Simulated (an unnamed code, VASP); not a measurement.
## AlN in VASP and in the unnamed code

```
Al N
1.0
     0.00000    2.18473    2.18473
     2.18473    0.00000    2.18473
     2.18473    2.18473    0.00000
Al N
1 1
Direct
  0.00000 0.00000 0.00000
  0.25000 0.25000 0.25000
```

Alike in both runs: functional r2SCAN; k mesh 10 × 10 × 10; occupations gaussian, width 0.02 eV; no spin polarisation.

The unnamed code relaxed the structure, and its values are those at the end. VASP's run is a single point on that final structure, the one shown.

|  | VASP | unnamed code |
| --- | --- | --- |
| version | VASP 6.6.1 | unnamed code |
| potentials or method | VASP PAW PBE potentials, release 64 (Al, N) | scalar-relativistic, plane waves, PAW |
| plane-wave cutoff (eV) | 660 | 500 |
| valence electrons in the cell | 8 | 8 |

The unnamed code gave:

- gap on the k mesh at the Fermi level (eV): 3.93
- least direct gap on the mesh (eV): 4.84
- pressure (GPa): 0.0

Q: What did VASP give for the same quantities?

A: gap on the k mesh at the Fermi level (eV): 3.93; least direct gap on the mesh (eV): 4.88; pressure (GPa): -0.3.

VASP's potentials were made for PBE, not for r2SCAN.

How long it took:

|  | VASP | unnamed code |
| --- | --- | --- |
| wall time | not given | 9.4 s |
| run on | 1 core | 2 threads |
| processor | Intel Xeon 8259CL | Intel Xeon Platinum 8259CL (Skylake/Cascade Lake) |
| launch command | `mpirun -np 1 vasp_std > vasp.out` | `dft run input.yaml --threads 2 --pin off --max-ram 5120MiB --backend cpu --events-out ev --progress --plain --runs-dir out` |

Each run was timed once on a shared host, so it is rough. The unnamed code's time covers its whole relaxation, of 4 steps. The unnamed code was a development build. These times show the scale of the cost.
